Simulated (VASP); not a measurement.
# TiO2 (C2/m) in VASP: single point with r2SCAN

Aim: the single point of TiO2 with r2SCAN.

Everything below comes from runs of VASP 6.6.1. Logs are shortened: lines on timing, memory, paths and dates and some standing lists are left out, and cuts for length are marked.

## 1. The cell of the first run

It takes space group C2/m (No. 12, monoclinic). The conventional cell has a = 10.301 Å, b = 3.778 Å, c = 3.778 Å, α = 90.00°, β = 111.52°, γ = 90.00°. Within 2.4 Å of Ti (site symmetry m) lie 6 O at 1.84 to 2.02 Å. O (site symmetry m) has 3 Ti at 1.94 to 1.99 Å and 2 O at 2.46 Å within 2.6 Å. Within 2.5 Å of O (site symmetry m) lie 3 Ti at 1.84 to 2.02 Å and 2 O at 2.45 to 2.47 Å.

## 2. Single point, r2SCAN (atoms displaced along a vibrational mode)

File POSCAR:

```
TiO2
1.0
   -1.8889722131      1.8889722131      4.7913989082
    1.8889722131     -1.8889722131      4.7913989082
    1.8889722131      1.8889722131     -4.7913989082
Ti O
2 4
Direct
    0.0000000000      0.0264694206      0.0264694206
    0.7500000000      0.2235305794      0.4735305794
    0.2073045411      0.2088463724      0.0015418313
    0.9573045411      0.4590323226      0.5017277815
    0.5426954589      0.0411536276      0.4984581687
    0.7926954589      0.7909676774     -0.0017277815
```

File INCAR.step1:

```
PREC = Accurate
ENCUT = 520
ISMEAR = 0
SIGMA = 0.05
LREAL = F
LASPH = T
NELM = 80
NBANDS = 33
GGA = PE
ALGO = Normal
EDIFF = 1E-4
LWAVE = T
LCHARG = F
```

File INCAR.step2:

```
PREC = Accurate
ENCUT = 520
EDIFF = 1E-6
ISMEAR = 0
SIGMA = 0.05
LREAL = F
LASPH = T
NELM = 80
ALGO = Normal
ISIF = 2
LWAVE = F
LCHARG = F
METAGGA = R2SCAN
LMIXTAU = T
NBANDS = 33
ISTART = 1
```

File KPOINTS:

```
Automatic mesh
0
Gamma
  8 8 8
```

Potentials or basis: VASP PAW PBE potentials, release 64 (Ti_sv, O).

The run is started by

```console
$ cat potpaw_PBE.64/Ti_sv/POTCAR potpaw_PBE.64/O/POTCAR > POTCAR
$ cp INCAR.step1 INCAR
$ mpirun -np 1 vasp_std > vasp.out
$ cp INCAR.step2 INCAR
$ mpirun -np 1 vasp_std > vasp.out
```

OUTCAR:

```text
PREC = Accurate
   ENCUT = 520
   EDIFF = 1E-6
   ISMEAR = 0
   LREAL = F
   LASPH = T
   NELM = 80
   ISIF = 2
   METAGGA = R2SCAN
   ISTART = 1

 ion  position               nearest neighbor table
   1  0.000  0.026  0.026-   4 1.84   5 1.94   5 1.94   3 1.99   6 1.99   4 2.02
   2  0.750  0.224  0.474-   6 1.84   3 1.94   3 1.94   5 1.99   4 1.99   6 2.02
   3  0.207  0.209  0.002-   2 1.94   2 1.94   1 1.99
   4  0.957  0.459  0.502-   1 1.84   2 1.99   1 2.02
   5  0.543  0.041  0.498-   1 1.94   1 1.94   2 1.99
   6  0.793  0.791  0.998-   2 1.84   1 1.99   2 2.02

  LATTYP: Found a body centered tetragonal cell.
 ALAT       =     3.7779444262
 C/A-ratio  =     2.5365110588

  Lattice vectors:

 A1 = (  -1.8889722131,   1.8889722131,   4.7913989082)
 A2 = (   1.8889722131,  -1.8889722131,   4.7913989082)
 A3 = (   1.8889722131,   1.8889722131,  -4.7913989082)

Analysis of symmetry for initial positions (statically):
=====================================================================
 Subroutine PRICEL returns:
 Original cell was already a primitive cell.

 Routine SETGRP: Setting up the symmetry group for a
 body centered tetragonal supercell.

 Subroutine GETGRP returns: Found  4 space group operations
 (whereof  2 operations were pure point group operations)
 out of a pool of 16 trial point group operations.

The static configuration has the point symmetry C_1h.
 The point group associated with its full space group is C_2h.

Analysis of symmetry for dynamics (positions and initial velocities):
=====================================================================
 Subroutine PRICEL returns:
 Original cell was already a primitive cell.

 Routine SETGRP: Setting up the symmetry group for a
 body centered tetragonal supercell.

 Subroutine GETGRP returns: Found  4 space group operations
 (whereof  2 operations were pure point group operations)
 out of a pool of 16 trial point group operations.

The dynamic configuration has the point symmetry C_1h.
 The point group associated with its full space group is C_2h.

 Subroutine INISYM returns: Found  4 space group operations
 (whereof  2 operations are pure point group operations),
 and found     1 'primitive' translations

----------------------------------------------------------------------------------------

[... 101 lines left out ...]
   LREAL  =      F    real-space projection
   EDIFFG = 0.1E-04   stopping-criterion for IOM
   NSW    =      0    number of steps for IOM
   IBRION =     -1    ionic relax: 0-MD 1-quasi-New 2-CG
   NFREE  =      0    steps in history (QN), initial steepest desc. (CG)
   ISIF   =      2    stress and relaxation
   ISYM   =      2    0-nonsym 1-usesym 2-fastsym
   POTIM  = 0.5000    time-step for ionic-motion
   TEBEG  =    0.0;   TEEND  =   0.0 temperature during run
   PSTRESS=    0.0 pullay stress
   NELECT =      48.0000    total number of electrons
   NUPDOWN=      -1.0000    fix difference up-down
   EMIN   =  10.00;   EMAX   =-10.00  energy-range for DOS
   EFERMI =   0.00;   METHOD = LEGACY
   ISMEAR =     0;   SIGMA  =   0.05  broadening in eV -4-tet -1-fermi 0-gaus
   EFERMI_NEDOS =   21; number of points for ismear=-14 and -15
   IALGO  =     38    algorithm
   IMIX   =      4    mixing-type and parameters
     AMIX     =   0.40;   BMIX     =  1.00
     AMIX_MAG =   1.60;   BMIX_MAG =  1.00
  volume/ion in A,a.u.               =      11.40        76.92
  Fermi-wavevector in a.u.,A,eV,Ry     =   1.454892  2.749347 28.799598  2.116711
  Thomas-Fermi vector in A             =   2.571990
   LORBIT       =      0    0 simple, 1 ext, 2 COOP (PROOUT), +10 PAW based schemes
   METAGGA = R2SCAN    functional components
   LHFCALC =     F    Hartree Fock is set to
   AEXX    =    0.0000 exact exchange contribution
   IVDW    =     0    specifies the selected vdW correction
   LEPSILON=     F    determine dielectric tensor
   LRPA    =     F    only Hartree local field effects (RPA)
 non-spin polarized calculation
 Gauss-broadening in eV      SIGMA  =   0.05
  energy-cutoff  :      520.00
  volume of cell :       68.39
 maximum number of plane-waves:      1858
 NGX is ok and might be reduce to    42

 number of electron      47.9999996 magnetization

 Free energy of the ion-electron system (eV)
  ---------------------------------------------------
  ext. energy  EPLUGINS =         0.00000000
  ---------------------------------------------------
  free energy    TOTEN  =       -69.80632222 eV

  energy without entropy =      -69.80632222  energy(sigma->0) =      -69.80632222

 E-fermi :   3.3101     XC(G=0): -11.4410

 val. band max:        2.9800375597   @ k =  -0.1250   0.0000   0.5000
 cond. band min:       5.6838599308   @ k =   0.0000   0.0000   0.0000
 fundamental gap:      2.7038223712
 Fermi energy:         3.3101078071

 k-point     1 :       0.0000    0.0000    0.0000
  band No.  band energies     occupation
      1     -55.5155      2.00000
      2     -55.4538      2.00000
      3     -30.9677      2.00000
      4     -30.6886      2.00000
      5     -30.6755      2.00000
      6     -30.6500      2.00000
[... 853 lines left out ...]
     32       9.9238      0.00000
     33      10.0243      0.00000

 [... further k-points ...]

------------------------ aborting loop because EDIFF is reached ----------------------------------------

  FORCE on cell =-STRESS in cart. coord.  units (eV):
  Direction    XX          YY          ZZ          XY          YZ          ZX
  --------------------------------------------------------------------------------------
  -------------------------------------------------------------------------------------
  Total        1.9892714      0.2930185      0.6141060      0.0000000      0.0000000     -0.9996286
  in kB       46.6048551      6.8648667     14.3873379      0.0000000      0.0000000    -23.4194021
  external PRESSURE =      22.6190199 kB  Pullay stress =       0.0000000 kB

 VOLUME and BASIS-vectors are now :
 -----------------------------------------------------------------------------
  energy-cutoff  :      520.00
  volume of cell :       68.39
      direct lattice vectors                 reciprocal lattice vectors
    -1.888972213  1.888972213  4.791398908     0.000000000  0.264694206  0.104353657
     1.888972213 -1.888972213  4.791398908     0.264694206  0.000000000  0.104353657
     1.888972213  1.888972213 -4.791398908     0.264694206  0.264694206  0.000000000

 POSITION                                       TOTAL-FORCE (eV/Angst)
 -----------------------------------------------------------------------------------
      0.10000      0.00000      0.00000        -0.609562      0.000000      0.286179
     -0.10000      1.88897      2.39570         0.609562     -0.000000     -0.286179
      0.00582      0.00000      1.98656        -0.008746      0.000000      0.043464
      0.00653      1.88897      4.38226         0.217821     -0.000000     -0.025042
     -0.00582      1.88897      0.40914         0.008746      0.000000     -0.043464
      1.88244      1.88897      2.80484        -0.217821      0.000000      0.025042
 -----------------------------------------------------------------------------------
    total drift:                                0.000000     -0.000000      0.000000

  FREE ENERGIE OF THE ION-ELECTRON SYSTEM (eV)
  ---------------------------------------------------
  free  energy   TOTEN  =       -69.8063222186 eV

  energy  without entropy=      -69.8063222186  energy(sigma->0) =      -69.80632222
```

OSZICAR.step1:

```text
N       E                     dE             d eps       ncg     rms          rms(c)
DAV:   1     0.661572802865E+03    0.66157E+03   -0.23787E+04  9900   0.170E+03
DAV:   2     0.308571870976E+02   -0.63072E+03   -0.58425E+03 10806   0.510E+02
DAV:   3    -0.658312735290E+02   -0.96688E+02   -0.94944E+02 13679   0.190E+02
DAV:   4    -0.706709337382E+02   -0.48397E+01   -0.48293E+01 14647   0.414E+01
DAV:   5    -0.708679072201E+02   -0.19697E+00   -0.19694E+00 12875   0.660E+00    0.325E+01
DAV:   6    -0.539561482049E+02    0.16912E+02   -0.78069E+01 14026   0.894E+01    0.111E+01
DAV:   7    -0.540082701803E+02   -0.52122E-01   -0.14889E+01 13213   0.330E+01    0.968E+00
DAV:   8    -0.538257251201E+02    0.18255E+00   -0.56905E-01 13009   0.703E+00    0.625E+00
DAV:   9    -0.538407662152E+02   -0.15041E-01   -0.71976E-01 13962   0.933E+00    0.223E+00
DAV:  10    -0.538031074764E+02    0.37659E-01   -0.31333E-01 13953   0.581E+00    0.965E-01
DAV:  11    -0.537922352112E+02    0.10872E-01   -0.33288E-02 13385   0.126E+00    0.406E-01
DAV:  12    -0.537917389448E+02    0.49627E-03   -0.54158E-03 11313   0.602E-01    0.609E-02
DAV:  13    -0.537917131105E+02    0.25834E-04   -0.31691E-04 10324   0.185E-01
   1 F= -.53791713E+02 E0= -.53791713E+02  d E =-.204915E-14
```

Wall time 29 min (1 thread of Intel Xeon Platinum 8488C (Sapphire Rapids), shared host); peak memory 0.46 GiB.

Results:

```
Free energy            : -69.8063 eV
Pressure               : 2.3 GPa
Largest force          : 0.673 eV/Å
Band gap on the k mesh : 2.70 eV (least direct gap 3.03 eV)
```

Forces on the atoms (eV/Å):
```
Ti  -0.610  0.000  0.286
Ti   0.610  0.000 -0.286
O   -0.009  0.000  0.043
O    0.218  0.000 -0.025
O    0.009  0.000 -0.043
O   -0.218  0.000  0.025
```

Stress tensor (GPa, compression positive):
```
 4.66  0.00 -2.34
 0.00  0.69  0.00
-2.34  0.00  1.44
```

Caveat: the cell differs from its parent crystal (atoms displaced along a vibrational mode); the PAW data sets were made with another functional, which shifts forces and pressure a little. A k mesh can miss the band edges.
